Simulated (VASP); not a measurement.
# LiHf7O16 (a cell with a defect) in VASP: notebook, part 2 of 2

VASP 6.6.1.

### Step 3. Single point, PBE

INCAR reads:

```
SYSTEM = LiHf7O16
ALGO = Normal
EDIFF = 1E-6
ENCUT = 650
GGA = PE
GGA_COMPAT = .False.
ISIF = 2
ISMEAR = 0
LASPH = .True.
LCHARG = .False.
LREAL = .False.
LWAVE = .False.
NBANDS = 102
NELECT = 170.0
NELM = 120
PREC = Accurate
SIGMA = 0.01
```

KPOINTS reads:

```
Automatic mesh
0
Gamma
  1 1 1
  0.25 0.25 0.25
```

POSCAR reads:

```
LiHf7O16
1.0
   -0.8929106200      5.2124939800      5.2775973300
    4.2687115500      0.0000000000      5.2725637200
    5.1616221700      5.2124939800     -0.0050336100
Hf Li O
7 1 16
Direct
    0.4448395781      0.2638790905      0.0211855529
    0.9353719832      0.7688167915      0.5132784796
    0.0239554931      0.7719633414      0.9360758351
    0.5115618376      0.2797396680      0.4474682668
    0.0604860419      0.2310266018      0.4848881139
    0.5551618705      0.7312197880      0.9768153289
    0.9853902935      0.2263189343      0.0547550303
    0.4954473870      0.7046994347      0.5324960577
    0.1075078967      0.8592055167      0.6118533261
    0.6481922522      0.3353262330      0.0982772495
    0.1025757686      0.4156167237      0.1352601410
    0.6178629705      0.9314770064      0.6478238754
    0.3532287067      0.6513247732      0.9176612327
    0.8639091834      0.1658704347      0.3836670108
    0.3898972225      0.1078961582      0.3606237875
    0.8948935639      0.5797882048      0.8658407393
    0.3019944048      0.0274059918      0.0443960980
    0.8119466634      0.5275261028      0.5388324379
    0.0429226436      0.1293224439      0.8023616325
    0.5338389397      0.6240183454      0.2932663872
    0.1975209625      0.4740109266      0.4728902531
    0.7015283031      0.9638145806      0.9710630445
    0.4568519938      0.3555378521      0.7128953780
    0.9646110129      0.8713225861      0.1948816651
```

Potentials or basis: VASP PAW PBE potentials, release 64 (Hf_pv, Li_sv, O).

Command:

```
$ cat potpaw_PBE.64/Hf_pv/POTCAR potpaw_PBE.64/Li_sv/POTCAR potpaw_PBE.64/O/POTCAR > POTCAR
$ mpirun -np 1 vasp_std > vasp.out
```

Wall time 4.4 min (1 thread of Intel Xeon 8481C, shared host); peak memory 0.54 GiB.

Results (log left out):

| Item | Value |
| --- | --- |
| Free energy | -222.7338 eV |
| Largest force | 0.243 eV/Å |

Forces on the atoms (eV/Å):
```
Hf   0.029  0.059  0.129
Hf   0.074 -0.060  0.010
Hf   0.035  0.035  0.103
Hf  -0.099  0.125  0.091
Hf  -0.026  0.125 -0.007
Hf  -0.018  0.002  0.126
Hf   0.014 -0.037 -0.114
Li   0.018  0.017  0.015
O    0.100 -0.129 -0.088
O   -0.064 -0.018 -0.084
O   -0.131  0.021 -0.016
O   -0.087 -0.008 -0.059
O    0.133  0.100 -0.032
O   -0.015  0.018  0.143
O    0.152 -0.174  0.078
O    0.089  0.019  0.033
O   -0.035  0.006  0.044
O   -0.142  0.069  0.076
O   -0.072 -0.050 -0.030
O   -0.074 -0.073 -0.122
O    0.082 -0.052 -0.098
O    0.067 -0.048 -0.064
O   -0.050 -0.005 -0.142
O    0.021  0.059  0.008
```

Levels at points of the mesh, in eV from the Fermi level:
| k point | band 82 | band 83 | band 84 | band 85 | band 86 | band 87 | band 88 | band 89 |
| --- | --- | --- | --- | --- | --- | --- | --- | --- |
| (0.25, 0.25, 0.25) | -0.37 | -0.30 | -0.23 | -0.07 | 0.07 | 4.72 | 4.86 | 4.97 |

Caveat: the k points lie up to 0.55 Å⁻¹ apart; the cell carries a net charge on a neutralising background, which shifts energy and pressure; the cell is charged against a uniform background, so pressure and absolute levels hang on convention; spin-orbit coupling is left out, which moves the levels of the heavy elements.

### Step 4. Single point, LDA

INCAR reads:

```
PREC = Accurate ; ENCUT = 650
EDIFF = 1E-6 ; ISMEAR = -1
SIGMA = 0.01 ; LREAL = False
LASPH = True ; NELM = 120
ALGO = Normal ; ISIF = 2
LWAVE = False ; LCHARG = False
NELECT = 172.0 ; NBANDS = 102
GGA_COMPAT = False
```

KPOINTS is that of step 3.

POSCAR reads:

```
LiHf7O16
1.0
   -0.8929106187      5.2124939765      5.2775973300
    4.2687115496      0.0000000000      5.2725637241
    5.1616221682      5.2124939765     -0.0050336059
Hf Li O
7 1 16
Direct
    0.4429252719      0.2652651466      0.0175062072
    0.9282389970      0.7712542057      0.5125000136
    0.0172694820      0.7777308116      0.9386494836
    0.5040302905      0.2895980748      0.4508278848
    0.0566947116      0.2373114790      0.4898726276
    0.5524408998      0.7332876614      0.9840729638
    0.9859461499      0.2244055906      0.0569318047
    0.5141154966      0.6729131773      0.5371616516
    0.1013795452      0.8614094004      0.6144761946
    0.6501225130      0.3331155505      0.0913486481
    0.0986797704      0.4189003968      0.1347711554
    0.6142127725      0.9341461636      0.6468754134
    0.3496239827      0.6528486626      0.9255361058
    0.8648931452      0.1666015045      0.3839962169
    0.3854897630      0.1162099551      0.3585421957
    0.8941401660      0.5806473821      0.8671561074
    0.2990669590      0.0261019603      0.0558577930
    0.8118527085      0.5266486545      0.5441389990
    0.0560623655      0.1205660193      0.8033797186
    0.5536508233      0.6074491568      0.2885285382
    0.1923683096      0.4808909384      0.4654551629
    0.6995228009      0.9695966982      0.9646303368
    0.4433365209      0.3676731655      0.7112460942
    0.9530242876      0.8812372799      0.1959868312
```

Potentials or basis: VASP PAW LDA potentials, release 64 (Hf_pv, Li_sv, O).

Command:

```
$ cat potpaw_LDA.64/Hf_pv/POTCAR potpaw_LDA.64/Li_sv/POTCAR potpaw_LDA.64/O/POTCAR > POTCAR
$ mpirun -np 1 vasp_std > vasp.out
```

Run time: 2.6 min. Hardware: 1 thread of Intel Xeon (Emerald Rapids), shared host; peak memory 0.41 GiB.

It converged, with:

```
Free energy   : -238.3118 eV
Largest force : 0.614 eV/Å
```

Forces in eV/Å, atoms in the order of the input:
```
Hf  -0.022 -0.034  0.081
Hf  -0.111 -0.047 -0.047
Hf  -0.013 -0.075  0.155
Hf   0.103 -0.008  0.174
Hf   0.119  0.144  0.118
Hf   0.053  0.269  0.052
Hf   0.029  0.025 -0.149
Li  -0.108  0.037 -0.036
O    0.464 -0.213 -0.245
O    0.027 -0.058 -0.003
O   -0.251 -0.020  0.046
O   -0.093  0.153  0.174
O    0.183  0.210 -0.152
O   -0.234 -0.007  0.092
O    0.381 -0.387  0.263
O    0.228  0.005 -0.061
O   -0.013 -0.041  0.197
O   -0.265  0.378  0.344
O    0.096 -0.168 -0.186
O   -0.347 -0.359 -0.358
O   -0.057 -0.020 -0.193
O    0.005 -0.081 -0.129
O   -0.171  0.174 -0.258
O   -0.002  0.121  0.121
```

Levels at points of the mesh, in eV from the Fermi level:
```
           k point  band 82  band 83  band 84  band 85  band 86  band 87  band 88  band 89  band 90  band 91
(0.25, 0.25, 0.25)    -0.85    -0.76    -0.63    -0.55    -0.36     3.95     4.14     4.15     4.37     4.62
```

Caveat: the k points lie up to 0.55 Å⁻¹ apart; the cell carries a net charge on a neutralising background, which shifts energy and pressure; the cell is charged against a uniform background, so pressure and absolute levels hang on convention; spin-orbit coupling is left out, which moves the levels of the heavy elements.

### Step 5. Single point, PBE

INCAR reads:

```
SYSTEM = LiHf7O16
PREC = Accurate
ENCUT = 650
EDIFF = 1E-6
ISMEAR = -1
SIGMA = 0.01
LREAL = .False.
LASPH = .True.
NELM = 120
ALGO = Normal
ISIF = 2
LWAVE = .False.
LCHARG = .False.
GGA = PE
NELECT = 172.0
NBANDS = 102
GGA_COMPAT = .False.
```

KPOINTS reads:

```
Automatic mesh
0
Gamma
  1 1 1
  0 0 0
```

POSCAR is that of step 4.

Potentials or basis: VASP PAW PBE potentials, release 64 (Hf_pv, Li_sv, O).

Command:

```
$ cat potpaw_PBE.64/Hf_pv/POTCAR potpaw_PBE.64/Li_sv/POTCAR potpaw_PBE.64/O/POTCAR > POTCAR
$ mpirun -np 1 vasp_gam > vasp.out
```

It took 92 s on 1 thread of Intel Xeon 8481C, shared host; peak memory 0.5 GiB.

It converged, with:

```yaml
Free_energy: -217.4441 eV
Largest_force: 0.462 eV/Å
```

Forces in eV/Å, atoms in the order of the input:
```
Hf   0.154  0.020  0.037
Hf  -0.057  0.073  0.173
Hf  -0.257 -0.067  0.053
Hf  -0.031 -0.096 -0.012
Hf  -0.122 -0.008 -0.008
Hf  -0.151  0.153  0.101
Hf   0.241 -0.090 -0.023
Li   0.022  0.009 -0.005
O    0.412 -0.008 -0.209
O   -0.093  0.136  0.001
O   -0.210  0.102  0.079
O    0.038  0.062  0.121
O    0.138 -0.057 -0.076
O   -0.284 -0.142  0.158
O    0.141 -0.172  0.080
O    0.213 -0.063 -0.104
O    0.147  0.001 -0.148
O    0.033  0.240 -0.022
O    0.022 -0.069  0.143
O   -0.104 -0.119 -0.096
O   -0.156 -0.006  0.104
O   -0.058 -0.047  0.218
O   -0.087  0.035 -0.311
O    0.049  0.110 -0.255
```

Levels at points of the mesh, in eV from the Fermi level:
```tsv
k point	band 83	band 84	band 85	band 86	band 87	band 88	band 89	band 90
(0.00, 0.00, 0.00)	-0.72	-0.69	-0.46	-0.33	4.05	4.32	4.37	4.54
```

Caveat: the k points lie up to 1.11 Å⁻¹ apart, too coarse for converged energies, forces and pressures; the cell carries a net charge on a neutralising background, which shifts energy and pressure; the cell is charged against a uniform background, so pressure and absolute levels hang on convention; spin-orbit coupling is left out, which moves the levels of the heavy elements.
